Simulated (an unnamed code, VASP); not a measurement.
## Zr2Si3: VASP beside the unnamed code

```
CELL_PARAMETERS angstrom
3.74418 0.00000 0.00000
-1.87209 3.24256 0.00000
0.00000 0.00000 7.73587
ATOMIC_POSITIONS crystal
Zr 0.33333 0.66667 0.19681
Zr 0.66667 0.33333 0.80319
Si 0.00000 0.00000 0.00000
Si 0.33333 0.66667 0.57083
Si 0.66667 0.33333 0.42917
```

Alike in both runs: task relaxation of cell and atoms; functional PBE; k mesh 12 × 12 × 6; occupations gaussian, width 0.1 eV; no spin polarisation.

```csv
,VASP,unnamed code
version,VASP 6.6.1,unnamed code
potentials or method,"VASP PAW PBE potentials, release 64 (Zr_sv, Si)","scalar-relativistic, plane waves, PAW"
plane-wave cutoff (eV),600,420
valence electrons in the cell,36,36
```

|  | VASP | unnamed code | unnamed code less VASP |
| --- | --- | --- | --- |
| gap on the k mesh at the Fermi level, each at its own relaxed structure (eV) | none | none | - |
| relaxed volume (Å³/atom) | 18.82 | 18.81 | -0.002 |
| relaxed length of the cell vector where the two differ most in proportion (Å) | 7.744 | 7.742 | -0.0022 |

A gap of «none» marks a metal or a gap that the smearing closes.

How long it took:

- unnamed code: 52 s of wall time on 1 thread of an Intel Xeon Platinum 8375C (Ice Lake), started by `dft run input.yaml --threads 1 --pin off --max-ram 2560MiB --backend cpu --events-out ev --progress --plain --runs-dir out`.

Each time is that of a single run on a host shared with other jobs, which can slow it. The unnamed code's time covers its whole relaxation, of 4 steps. The unnamed code was a development build. These times show the scale of the cost.
